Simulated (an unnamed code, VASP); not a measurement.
## Two plane-wave programs on Cu3Ag2Ir6Rh

```
Cu Rh Ag Ir
1.0
    -3.85964   -3.93361    0.01240
     0.01577    3.90545    3.81529
    -3.83458    3.92107   -3.84657
Cu Rh Ag Ir
3 1 2 6
Direct
  0.82605 0.67039 0.65568
  0.67006 0.83161 0.34058
  0.17159 0.82626 0.32906
  0.00075 0.99587 0.99880
  0.32077 0.16138 0.66188
  0.17054 0.33291 0.33283
  0.51098 0.00358 0.00356
  0.81979 0.17659 0.66916
  0.67802 0.32964 0.32751
  0.51168 0.51422 0.00895
  0.99387 0.50161 0.98631
  0.33580 0.67044 0.67836
```

Alike in both runs: functional PBE; k mesh 4 × 5 × 3; occupations gaussian, width 0.1 eV; no spin polarisation.

The unnamed code relaxed the structure, and its values are those at the end. VASP's run is a single point on that final structure, the one shown.

```csv
,VASP,unnamed code
version,VASP 6.6.1,unnamed code
potentials or method,"VASP PAW PBE potentials, release 64 (Cu, Rh_pv, Ag, Ir)","scalar-relativistic, plane waves, PAW"
plane-wave cutoff (eV),520,420
valence electrons in the cell,124,214
```

The unnamed code gave:

```
gap on the k mesh at the Fermi level (eV) : none
pressure (GPa)                            : 0.1
rms of the force components (eV/Å)        : 0.006
```

Estimate VASP's values.

gap on the k mesh at the Fermi level (eV): none; pressure (GPa): 0.3; rms of the force components (eV/Å): 0.009.

A gap of «none» marks a metal or a gap that the smearing closes. With one functional, cell and mesh, what is left measures potentials, basis and numerics. VASP's potentials hold 124 valence electrons a cell and the unnamed code's 214, so a difference there can come from the potentials and not from the codes.

Neither program's run includes spin-orbit coupling.

Run times:

- unnamed code: 51 s of wall time on 4 threads of an Intel Xeon Platinum 8559C (Emerald Rapids), started by `dft run input.yaml --threads 4 --pin off --max-ram 9216MiB --backend cpu --events-out ev --progress --plain --runs-dir out`.

Each run was timed once on a shared host, so it is rough. The unnamed code's time covers its whole relaxation, of 5 steps. The unnamed code was a development build.
